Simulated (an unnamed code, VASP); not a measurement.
## CaO in VASP and in the unnamed code

File INCAR:

```
PREC = Accurate
ENCUT = 520
EDIFF = 1E-7
ISMEAR = 0
SIGMA = 0.02
LREAL = F
LASPH = T
NELM = 120
ALGO = Normal
ISIF = 2
LWAVE = F
LCHARG = F
GGA = CA
IBRION = 2
NSW = 60
EDIFFG = -0.002
GGA_COMPAT = F
NELMIN = 4
```

KPOINTS

```
regular mesh
0
Gamma
  9 9 9
```

Contents of POSCAR:

```
CaO
1.0
   -0.0196140081      2.3399511643      2.3399511643
    2.3399511643     -0.0196140081      2.3399511643
    2.3399511643      2.3399511643     -0.0196140081
Ca O
1 1
Direct
    0.0000000000      0.0000000000      0.0000000000
    0.5000000000      0.5000000000      0.5000000000
```

Input for the unnamed code:

```yaml
crystal:
  lattice:
    - [-0.0196140081, 2.3399511643, 2.3399511643]
    - [2.3399511643, -0.0196140081, 2.3399511643]
    - [2.3399511643, 2.3399511643, -0.0196140081]
  atoms:
    - { symbol: Ca, position: [0.0, 0.0, 0.0] }
    - { symbol: O, position: [0.5, 0.5, 0.5] }
basis:
  ecutwfc: 420
kpoints:
  mp_grid: { grid: [9, 9, 9] }
hamiltonian:
  xc: lda
  pseudopotentials: { kind: paw, paw: { folder: soft_1 } }
scf:
  occupations: { method: gaussian, width: 0.02 }
output:
  forces: true
  stress: true
  eigenvalues: true
relax:
  adjacent_minimum: "off"
  f_tol: 0.002
  max_steps: 40
```

Change from the starting cell: strained cell.

Alike in both runs: task relaxation of the atoms; functional LDA; k mesh 9 × 9 × 9; occupations gaussian, width 0.02 eV; no spin polarisation.

|  | VASP | unnamed code |
| --- | --- | --- |
| version | VASP 6.6.1 | unnamed code |
| potentials or method | VASP PAW LDA potentials, release 64 (Ca_sv, O) | scalar-relativistic, plane waves, PAW |
| plane-wave cutoff (eV) | 520 | 420 |
| valence electrons in the cell | 16 | 16 |

|  | VASP | unnamed code | unnamed code less VASP |
| --- | --- | --- | --- |
| gap on the k mesh at the Fermi level, each at its own relaxed structure (eV) | 3.45 | 3.48 | +0.030 |

The unnamed code warns that its potentials were made for another functional, while VASP's fit it. LDA's correlation is that of Perdew and Zunger in VASP and of Perdew and Wang (1992) in the unnamed code. The unnamed code's warnings: stress scf threshold loose.

Noted on VASP's run: the relaxation stopped at its first step, so nothing moved.

Cost of the runs:

|  | VASP | unnamed code |
| --- | --- | --- |
| wall time | not given | 0.8 s |
| run on | 1 core | 4 threads |
| processor | Intel Xeon 8259CL | AMD EPYC 7R43 (Zen 3) |
| launch command | `mpirun -np 1 vasp_std > vasp.out` | `dft run input.yaml --threads 4 --pin off --max-ram 10240MiB --backend cpu --events-out ev --progress --plain --runs-dir out` |

Each run was timed once on a host shared with other jobs, which can slow it. The unnamed code's time covers its whole relaxation. The unnamed code was a development build. These times show the scale of the cost.
